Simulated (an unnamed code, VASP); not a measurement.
**GePt: VASP beside the unnamed code**

```
Ge Pt
1.0
    -5.82714    3.74452    0.00000
     5.82714    3.74452    0.00000
     0.00000   -3.74452   -6.19055
Ge Pt
8 8
Direct
  0.67464 0.48787 0.41251
  0.17464 0.98787 0.41251
  0.82536 0.01213 0.58749
  0.32536 0.51213 0.58749
  0.73787 0.42464 0.91251
  0.23787 0.92464 0.91251
  0.76213 0.07536 0.08749
  0.26213 0.57536 0.08749
  0.27760 0.27939 0.80699
  0.77760 0.77939 0.80699
  0.22240 0.22061 0.19301
  0.72240 0.72061 0.19301
  0.52939 0.02760 0.30699
  0.02939 0.52760 0.30699
  0.97061 0.47240 0.69301
  0.47061 0.97240 0.69301
```

Alike in both runs: task relaxation of cell and atoms; functional PBE; k mesh 6 × 6 × 6; occupations gaussian, width 0.1 eV; no spin polarisation.

```csv
,VASP,unnamed code
version,VASP 6.6.1,unnamed code
potentials or method,"VASP PAW PBE potentials, release 64 (Ge_d, Pt)","scalar-relativistic, plane waves, PAW"
plane-wave cutoff (eV),500,420
valence electrons in the cell,192,256
```

```csv
,VASP,unnamed code,unnamed code less VASP
"gap on the k mesh at the Fermi level, each at its own relaxed structure (eV)",none,none,-
relaxed volume (Å³/atom),16.87,16.88,+0.008
relaxed length of the cell vector where the two differ most in proportion (Å),7.224,7.226,+0.0022
```

A gap of «none» marks a metal or a gap that the smearing closes. VASP's potentials hold 192 valence electrons a cell and the unnamed code's 256, so a difference there can come from the potentials and not from the codes.

Neither program's run includes spin-orbit coupling.

Cost of the runs:

- unnamed code: 119 s of wall time on 2 threads of an Intel Xeon 6975P-C (Granite Rapids), started by `dft run input.yaml --threads 2 --pin off --max-ram 5120MiB --backend cpu --events-out ev --progress --plain --runs-dir out`.

Each time is that of a single run on a host shared with other jobs, which can slow it. The unnamed code's time covers its whole relaxation, of 4 steps. The unnamed code was a development build.
